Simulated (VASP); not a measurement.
# Mo16Cl in VASP: single point with PBE

Aim: the single point of Mo16Cl with PBE.

Program: VASP 6.6.1. These are calculated values, not measurements. Logs are shortened: lines on timing, memory, paths and dates and some standing lists are left out, and cuts for length are marked.

### Step 1. The cell of the first run

The cell holds a slab with vacuum, 17 atoms: a = 6.321 Å, b = 6.321 Å, c = 20.088 Å, α = 90.00°, β = 90.00°, γ = 90.00°.

### Step 2. Single point, PBE

INCAR

```
SYSTEM = Mo16Cl
PREC = Accurate ; ENCUT = 520
EDIFF = 1E-6 ; ISMEAR = 0
SIGMA = 0.1 ; LREAL = Auto
LASPH = .TRUE. ; NELM = 60
ALGO = Fast ; ISIF = 2
LWAVE = .FALSE. ; LCHARG = .TRUE.
LDIPOL = .TRUE. ; IDIPOL = 3
DIPOL = 0.5 0.5 0.328 ; GGA = PE
LELF = .TRUE. ; LVHAR = .TRUE.
LVACPOTAV = .TRUE. ; NBANDS = 130
```

KPOINTS

```
Automatic mesh
0
G
  4 4 1
  0 0 0
```

POSCAR

```
Mo16Cl
1.0
    6.3209357483      0.0000000000      0.0000000000
    0.0000000000      6.3209357483      0.0000000000
    0.0000000000      0.0000000000     20.0883894453
Mo Cl
16 1
Direct
    0.2500000000      0.2500000000      0.1991199947
    0.2500000000      0.7500000000      0.1991199947
    0.7500000000      0.2500000000      0.1991199947
    0.7500000000      0.7500000000      0.1991199947
    0.0000000000      0.0000000000      0.2777840379
    0.0000000000      0.5000000000      0.2777840379
    0.5000000000      0.0000000000      0.2777840379
    0.5000000000      0.5000000000      0.2777840379
    0.2500000000      0.2500000000      0.3589730499
    0.2500000000      0.7500000000      0.3589730499
    0.7500000000      0.2500000000      0.3589730499
    0.7500000000      0.7500000000      0.3589730499
    0.0000000000      0.0000000000      0.4275300152
    0.0000000000      0.5000000000      0.4275300152
    0.5000000000      0.0000000000      0.4275300152
    0.5000000000      0.5000000000      0.4275300152
    0.1875000000      0.2500000000      0.5142363513
```

Potentials or basis: VASP PAW PBE potentials, release 64 (Mo_sv, Cl).

Started as:

```
> cat potpaw_PBE.64/Mo_sv/POTCAR potpaw_PBE.64/Cl/POTCAR > POTCAR
> mpirun -np 1 vasp_std > vasp.out
```

OUTCAR:

```text
SYSTEM = Mo16Cl
   PREC = Accurate
   ENCUT = 520
   EDIFF = 1E-6
   ISMEAR = 0
   LREAL = Auto
   LASPH = .TRUE.
   NELM = 60
   ISIF = 2
   GGA = PE

 ion  position               nearest neighbor table
   1  0.250  0.250  0.199-   5 2.74   6 2.74   7 2.74   8 2.74   2 3.16   3 3.16   2 3.16   3 3.16
                             9 3.21
   2  0.250  0.750  0.199-   5 2.74   6 2.74   7 2.74   8 2.74   1 3.16   4 3.16   1 3.16   4 3.16
                            10 3.21
   3  0.750  0.250  0.199-   5 2.74   6 2.74   7 2.74   8 2.74   1 3.16   4 3.16   4 3.16   1 3.16
                            11 3.21
   4  0.750  0.750  0.199-   5 2.74   6 2.74   7 2.74   8 2.74   2 3.16   3 3.16   3 3.16   2 3.16
                            12 3.21
   5  0.000  0.000  0.278-   1 2.74   2 2.74   3 2.74   4 2.74   9 2.77  10 2.77  11 2.77  12 2.77
                            13 3.01   7 3.16   6 3.16   6 3.16   7 3.16
   6  0.000  0.500  0.278-   1 2.74   2 2.74   3 2.74   4 2.74   9 2.77  10 2.77  11 2.77  12 2.77
                            14 3.01   8 3.16   5 3.16   5 3.16   8 3.16
   7  0.500  0.000  0.278-   1 2.74   2 2.74   3 2.74   4 2.74   9 2.77  10 2.77  11 2.77  12 2.77
                            15 3.01   8 3.16   5 3.16   8 3.16   5 3.16
   8  0.500  0.500  0.278-   1 2.74   2 2.74   3 2.74   4 2.74   9 2.77  10 2.77  11 2.77  12 2.77
                            16 3.01   7 3.16   6 3.16   7 3.16   6 3.16
   9  0.250  0.250  0.359-  13 2.63  14 2.63  15 2.63  16 2.63   5 2.77   6 2.77   7 2.77   8 2.77
                            10 3.16  11 3.16  10 3.16  11 3.16   1 3.21
  10  0.250  0.750  0.359-  13 2.63  14 2.63  15 2.63  16 2.63   5 2.77   6 2.77   7 2.77   8 2.77
                             9 3.16  12 3.16   9 3.16  12 3.16   2 3.21
  11  0.750  0.250  0.359-  13 2.63  14 2.63  15 2.63  16 2.63   5 2.77   6 2.77   7 2.77   8 2.77
                             9 3.16  12 3.16  12 3.16   9 3.16   3 3.21
  12  0.750  0.750  0.359-  13 2.63  14 2.63  15 2.63  16 2.63   5 2.77   6 2.77   7 2.77   8 2.77
                            10 3.16  11 3.16  11 3.16  10 3.16   4 3.21
  13  0.000  0.000  0.428-   9 2.63  10 2.63  11 2.63  12 2.63  17 2.63   5 3.01  15 3.16  14 3.16
                            14 3.16  15 3.16
  14  0.000  0.500  0.428-   9 2.63  10 2.63  11 2.63  12 2.63  17 2.63   6 3.01  16 3.16  13 3.16
                            13 3.16  16 3.16
  15  0.500  0.000  0.428-   9 2.63  10 2.63  11 2.63  12 2.63   7 3.01  17 3.07  16 3.16  13 3.16
                            16 3.16  13 3.16
  16  0.500  0.500  0.428-   9 2.63  10 2.63  11 2.63  12 2.63   8 3.01  17 3.07  15 3.16  14 3.16
                            15 3.16  14 3.16
  17  0.188  0.250  0.514-  13 2.63  14 2.63  15 3.07  16 3.07

  LATTYP: Found a simple tetragonal cell.
 ALAT       =     6.3209357483
 C/A-ratio  =     3.1780720838

  Lattice vectors:

 A1 = (   6.3209357483,   0.0000000000,   0.0000000000)
 A2 = (   0.0000000000,   6.3209357483,   0.0000000000)
 A3 = (   0.0000000000,   0.0000000000,  20.0883894453)

Analysis of symmetry for initial positions (statically):
=====================================================================
 Subroutine PRICEL returns:
 Original cell was already a primitive cell.

 Routine SETGRP: Setting up the symmetry group for a
 simple tetragonal supercell.

 Subroutine GETGRP returns: Found  2 space group operations
 (whereof  1 operations were pure point group operations)
 out of a pool of 16 trial point group operations.

The static configuration has the point symmetry C_1 .
 The point group associated with its full space group is C_1h.

Analysis of symmetry for dynamics (positions and initial velocities):
=====================================================================
 Subroutine PRICEL returns:
 Original cell was already a primitive cell.

 Routine SETGRP: Setting up the symmetry group for a
 simple tetragonal supercell.

 Subroutine GETGRP returns: Found  2 space group operations
 (whereof  1 operations were pure point group operations)
 out of a pool of 16 trial point group operations.

The dynamic configuration has the point symmetry C_1 .
 The point group associated with its full space group is C_1h.

 Subroutine INISYM returns: Found  2 space group operations
 (whereof  1 operations are pure point group operations),
 and found     1 'primitive' translations

----------------------------------------------------------------------------------------

                                     Primitive cell

  volume of cell :     802.6161

  direct lattice vectors                    reciprocal lattice vectors
     6.320935748  0.000000000  0.000000000     0.158204424  0.000000000  0.000000000
[... 63 lines left out ...]
  Shift w.r.t. Gamma in fractional coordinates (k-lattice)
     0.000000000  0.000000000  0.000000000

 Subroutine IBZKPT returns following result:
 ===========================================

 Found      9 irreducible k-points:

 Following reciprocal coordinates:
            Coordinates               Weight
  0.000000  0.000000  0.000000      1.000000
  0.250000  0.000000  0.000000      2.000000
  0.000000  0.250000  0.000000      2.000000
  0.500000  0.000000  0.000000      1.000000
  0.000000  0.500000  0.000000      1.000000
  0.250000  0.250000  0.000000      4.000000
  0.500000  0.250000  0.000000      2.000000
 -0.250000  0.500000  0.000000      2.000000
  0.500000  0.500000  0.000000      1.000000
   k-points           NKPTS =      9   k-points in BZ     NKDIM =      9   number of bands    NBANDS=    130
   number of dos      NEDOS =    301   number of ions     NIONS =     17
   total plane-waves  NPLWV = 345600
   dimension x,y,z NGX =    48 NGY =   48 NGZ =  150
   dimension x,y,z NGXF=    96 NGYF=   96 NGZF=  300
   ions per type =              16   1
   NGX,Y,Z   is equivalent  to a cutoff of  12.62, 12.62, 12.41 a.u.
   NGXF,Y,Z  is equivalent  to a cutoff of  25.25, 25.25, 24.83 a.u.
 SYSTEM =  Mo16Cl
   PREC   = accura    normal or accurate (medium, high low for compatibility)
   ISTART =      0    job   : 0-new  1-cont  2-samecut
   ICHARG =      2    charge: 1-file 2-atom 10-const
   ISPIN  =      1    spin polarized calculation?
   LNONCOLLINEAR =      F non collinear calculations
   LSORBIT =      F    spin-orbit coupling
   LASPH  =      T    aspherical Exc in radial PAW
   ENCUT  =  520.0 eV  38.22 Ry    6.18 a.u.  11.75 11.75 37.35*2*pi/ulx,y,z
   NELM   =     60;   NELMIN=  2; NELMDL= -5     # of ELM steps
   EDIFF  = 0.1E-05   stopping-criterion for ELM
   LREAL  =      T    real-space projection
   EDIFFG = 0.1E-04   stopping-criterion for IOM
   NSW    =      0    number of steps for IOM
   IBRION =     -1    ionic relax: 0-MD 1-quasi-New 2-CG
   NFREE  =      0    steps in history (QN), initial steepest desc. (CG)
   ISIF   =      2    stress and relaxation
   ISYM   =      2    0-nonsym 1-usesym 2-fastsym
   POTIM  = 0.5000    time-step for ionic-motion
   TEBEG  =    0.0;   TEEND  =   0.0 temperature during run
   PSTRESS=    0.0 pullay stress
   NELECT =     231.0000    total number of electrons
   NUPDOWN=      -1.0000    fix difference up-down
   EMIN   =  10.00;   EMAX   =-10.00  energy-range for DOS
   EFERMI =   0.00;   METHOD = LEGACY
   ISMEAR =     0;   SIGMA  =   0.10  broadening in eV -4-tet -1-fermi 0-gaus
   EFERMI_NEDOS =   21; number of points for ismear=-14 and -15
   IALGO  =     68    algorithm
   IMIX   =      4    mixing-type and parameters
     AMIX     =   0.40;   BMIX     =  1.00
     AMIX_MAG =   1.60;   BMIX_MAG =  1.00
  volume/ion in A,a.u.               =      47.21       318.61
  Fermi-wavevector in a.u.,A,eV,Ry     =   1.080877  2.042561 15.895614  1.168295
  Thomas-Fermi vector in A             =   2.216879
   LORBIT       =      0    0 simple, 1 ext, 2 COOP (PROOUT), +10 PAW based schemes
   GGA     = PE    functional components
   LHFCALC =     F    Hartree Fock is set to
   AEXX    =    0.0000 exact exchange contribution
   IVDW    =     0    specifies the selected vdW correction
   LEPSILON=     F    determine dielectric tensor
   LRPA    =     F    only Hartree local field effects (RPA)
 non-spin polarized calculation
 RMM-DIIS sequential band-by-band and
 Gauss-broadening in eV      SIGMA  =   0.10
  energy-cutoff  :      520.00
  volume of cell :      802.62
 maximum number of plane-waves:     21671
 NGX is ok and might be reduce to    48

 dipolmoment           0.000000      0.000000     -0.083166 electrons x Angstroem

 number of electron     231.0000015 magnetization

 dipolmoment           0.000000      0.000000      0.077806 electrons x Angstroem

 Free energy of the ion-electron system (eV)
  ---------------------------------------------------
  ext. energy  EPLUGINS =         0.00000000
  ---------------------------------------------------
  free energy    TOTEN  =      -162.88146146 eV

  energy without entropy =     -162.80198931  energy(sigma->0) =     -162.84172539

 E-fermi :   1.4083     XC(G=0):  -5.5050

 val. band max:        1.3906435775   @ k =   0.0000   0.2500   0.0000
 cond. band min:       1.4253008767   @ k =   0.5000   0.5000   0.0000
 fundamental gap:      0.0346572992
 Fermi energy:         1.4082664584

 k-point     1 :       0.0000    0.0000    0.0000
  band No.  band energies     occupation
      1     -59.5565      2.00000
      2     -59.4138      2.00000
      3     -59.3814      2.00000
      4     -59.3810      2.00000
      5     -59.3752      2.00000
      6     -59.3710      2.00000
[... 1159 lines left out ...]
    126       2.6363      0.00000
    127       2.6502      0.00000
 [bands above 127 left out]

------------------------ aborting loop because EDIFF is reached ----------------------------------------

  FORCE on cell =-STRESS in cart. coord.  units (eV):
  Direction    XX          YY          ZZ          XY          YZ          ZX
  --------------------------------------------------------------------------------------
  -------------------------------------------------------------------------------------
  Total      -21.0081240    -21.5861521     -9.5661538      0.0000000      0.0000000      0.2796282
  in kB      -41.9362878    -43.0901439    -19.0958974      0.0000000      0.0000000      0.5581922
  external PRESSURE =     -34.7074431 kB  Pullay stress =       0.0000000 kB

 VOLUME and BASIS-vectors are now :
 -----------------------------------------------------------------------------
  energy-cutoff  :      520.00
  volume of cell :      802.62
      direct lattice vectors                 reciprocal lattice vectors
     6.320935748  0.000000000  0.000000000     0.158204424  0.000000000  0.000000000
     0.000000000  6.320935748  0.000000000     0.000000000  0.158204424  0.000000000
     0.000000000  0.000000000 20.088389445     0.000000000  0.000000000  0.049779999

 POSITION                                       TOTAL-FORCE (eV/Angst)
 -----------------------------------------------------------------------------------
      1.58023      1.58023      4.00000         0.034983      0.000000      1.931032
      1.58023      4.74070      4.00000         0.024193      0.000000      1.801300
      4.74070      1.58023      4.00000         0.007292      0.000000      1.802853
      4.74070      4.74070      4.00000        -0.002310      0.000000      1.789578
      0.00000      0.00000      5.58023        -0.039606     -0.033214     -1.810339
      0.00000      3.16047      5.58023        -0.039606      0.033214     -1.810339
[... 9 lines left out ...]
      3.16047      3.16047      8.58839        -0.366309     -0.351741      0.224044
      1.18518      1.58023     10.33018         0.062738      0.000000      0.013581
 -----------------------------------------------------------------------------------
    total drift:                                0.000116      0.000000     -0.001117

  FREE ENERGIE OF THE ION-ELECTRON SYSTEM (eV)
  ---------------------------------------------------
  free  energy   TOTEN  =      -162.8814614585 eV

  energy  without entropy=     -162.8019893147  energy(sigma->0) =     -162.84172539

 vacuum level on the upper side and lower side of the slab         5.609         5.256
```

It took 69 min on 1 thread of Oxide Virtual Turin-like, shared host; peak memory 1 GiB.

What came out:

```yaml
Free_energy: -162.8815 eV
Largest_force: 1.931 eV/Å
Band_gap_on_the_k_mesh: zero (an odd number of electrons rules out a gap without spin polarisation)
```

Forces in eV/Å, atoms in the order of the input:
```
Mo   0.035  0.000  1.931
Mo   0.024  0.000  1.801
Mo   0.007  0.000  1.803
Mo  -0.002  0.000  1.790
Mo  -0.040 -0.033 -1.810
Mo  -0.040  0.033 -1.810
Mo   0.030 -0.080 -1.868
Mo   0.030  0.080 -1.868
Mo   0.290  0.000 -0.814
Mo  -0.007  0.000 -0.126
Mo  -0.166  0.000 -0.169
Mo  -0.415  0.000 -0.351
Mo   0.461  0.276  0.516
Mo   0.461 -0.276  0.516
Mo  -0.366  0.352  0.224
Mo  -0.366 -0.352  0.224
Cl   0.063  0.000  0.014
```

The gap in the log of VASP goes by the Fermi energy; the results here count the filled bands.